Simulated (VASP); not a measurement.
Ge, 2 atoms in the cell. It takes space group I4_1/amd (No. 141, tetragonal). The conventional cell has a = 4.168 Å, b = 4.168 Å, c = 2.265 Å, α = 90.00°, β = 90.00°, γ = 90.00°. Ge (site symmetry -4m2) has 10 Ge at 2.16 to 2.69 Å within 2.9 Å. 

| Property | Result |
| --- | --- |
| Program | VASP 6.6.1 |
| Task | relaxation of cell and atoms |
| Functional | PBE |
| Potentials or basis | VASP PAW PBE potentials, release 64 (Ge_d) |
| Cutoff | 600 eV |
| k mesh | 19 × 19 × 19 |
| Occupations | fermi-dirac, width 0.05 eV |
| Spin | no spin polarisation |
| Target pressure | 220 GPa |
| Dipole correction | no |
| Further INCAR settings | ALGO = Normal; EDIFF = 1e-06; IBRION = 2; EDIFFG = -0.005; NSW = 32; ISIF = 3 |

Potentials or basis: VASP PAW PBE potentials, release 64 (Ge_d).

Command:

```sh
$ cat potpaw_PBE.64/Ge_d/POTCAR > POTCAR
$ mpirun -np 1 vasp_std > vasp.out
```

Hardware: 1 thread of Intel Xeon 8259CL, with other jobs on the host.

**Question.** Estimate the wall time of this run.

**Answer.** It took 20 min on 1 thread of Intel Xeon 8259CL (shared host), peak memory 0.3 GiB. Counts: scf iterations 44, k points 550, ion steps 9.
